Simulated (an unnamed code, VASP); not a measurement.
**Two plane-wave programs on ZrO2**

The input INCAR:

```
SYSTEM = ZrO2
  PREC = Accurate
  ENCUT = 520
  EDIFF = 1E-6
  ISMEAR = 0
  SIGMA = 0.05
  LREAL = .FALSE.
  LASPH = .TRUE.
  NELM = 120
  ALGO = Normal
  ISIF = 2
  LWAVE = .FALSE.
  LCHARG = .FALSE.
  LDIPOL = .TRUE.
  IDIPOL = 3
  DIPOL = 0.5 0.5 0.355
  GGA = PE
  NBANDS = 46
  GGA_COMPAT = .FALSE.
  NELMDL = -8
```

Contents of KPOINTS:

```
Automatic mesh
0
G
  12 12 1
  0 0 0
```

Contents of POSCAR:

```
ZrO2
1.0
    3.6174699773      0.0000000000      0.0000000000
   -1.8087349886      3.1328208978      0.0000000000
    0.0000000000      0.0000000000     25.7524331396
O Zr
6 3
Direct
    1.0000000000      0.0000000000      0.2113129869
    0.3333333333      0.6666666667      0.2706874767
    0.6666666667      0.3333333333      0.3260761026
    1.0000000000      1.0000000000      0.3839600153
    0.3333333333      0.6666666667      0.4393867586
    0.6666666667      0.3333333333      0.4980922998
    0.6666666667      0.3333333333      0.2420944321
    0.3333333333      0.6666666667      0.3550175839
    0.0000000000      0.0000000000      0.4680108056
```

Input for the unnamed code:

```yaml
crystal:
  lattice:
    - [3.6174699773, 0.0, 0.0]
    - [-1.8087349886, 3.1328208978, 0.0]
    - [0.0, 0.0, 25.7524331396]
  atoms:
    - { symbol: O, position: [1.0, 0.0, 0.2113129869] }
    - { symbol: Zr, position: [0.6666666667, 0.3333333333, 0.2420944321] }
    - { symbol: O, position: [0.3333333333, 0.6666666667, 0.2706874767] }
    - { symbol: O, position: [0.6666666667, 0.3333333333, 0.3260761026] }
    - { symbol: Zr, position: [0.3333333333, 0.6666666667, 0.3550175839] }
    - { symbol: O, position: [1.0, 1.0, 0.3839600153] }
    - { symbol: O, position: [0.3333333333, 0.6666666667, 0.4393867586] }
    - { symbol: Zr, position: [0.0, 0.0, 0.4680108056] }
    - { symbol: O, position: [0.6666666667, 0.3333333333, 0.4980922998] }
basis:
  ecutwfc: 420
kpoints:
  mp_grid: { grid: [12, 12, 1] }
hamiltonian:
  xc: pbe
  pseudopotentials: { kind: paw, paw: { folder: soft_1 } }
scf:
  occupations: { method: gaussian, width: 0.05 }
  n_extra_bands: 9
  max_iter: 160
output:
  forces: true
  eigenvalues: true
  write_density: true
  write_potential: true
  elf: true
  volumetric_format: npy
efield:
  axis: 3
  dipole_correction: true
```

Alike in both runs: task single point; functional PBE; k mesh 12 × 12 × 1; occupations gaussian, width 0.05 eV; no spin polarisation.

|  | VASP | unnamed code |
| --- | --- | --- |
| version | VASP 6.6.1 | unnamed code |
| potentials or method | VASP PAW PBE potentials, release 64 (O, Zr_sv) | scalar-relativistic, plane waves, PAW |
| plane-wave cutoff (eV) | 520 | 420 |
| valence electrons in the cell | 72 | 72 |

|  | VASP | unnamed code | unnamed code less VASP |
| --- | --- | --- | --- |
| gap on the k mesh at the Fermi level (eV) | 3.60 | 3.61 | +0.010 |
| least direct gap on the mesh (eV) | 3.89 | 3.90 | +0.010 |
| rms of the force components (eV/Å) | 0.047 | 0.050 | +0.0022 |

The functional is the same, so the differences come from potentials, cutoffs and numerics. The unnamed code's warnings: xc potential rough in thin density.

Time and hardware:

|  | unnamed code | VASP |
| --- | --- | --- |
| wall time | 10 s | not given |
| run on | 4 threads | 1 core |
| processor | Intel Xeon Platinum 8375C (Ice Lake) | virtual AMD Turin |
| launch command | `dft run input.yaml --threads 4 --pin off --max-ram 12288MiB --backend cpu --events-out ev --progress --plain --runs-dir out` | `mpirun -np 1 vasp_std > vasp.out` |

Each run was timed once on a shared host, so it is rough. A time includes anything else that the run computed. The unnamed code was a development build.
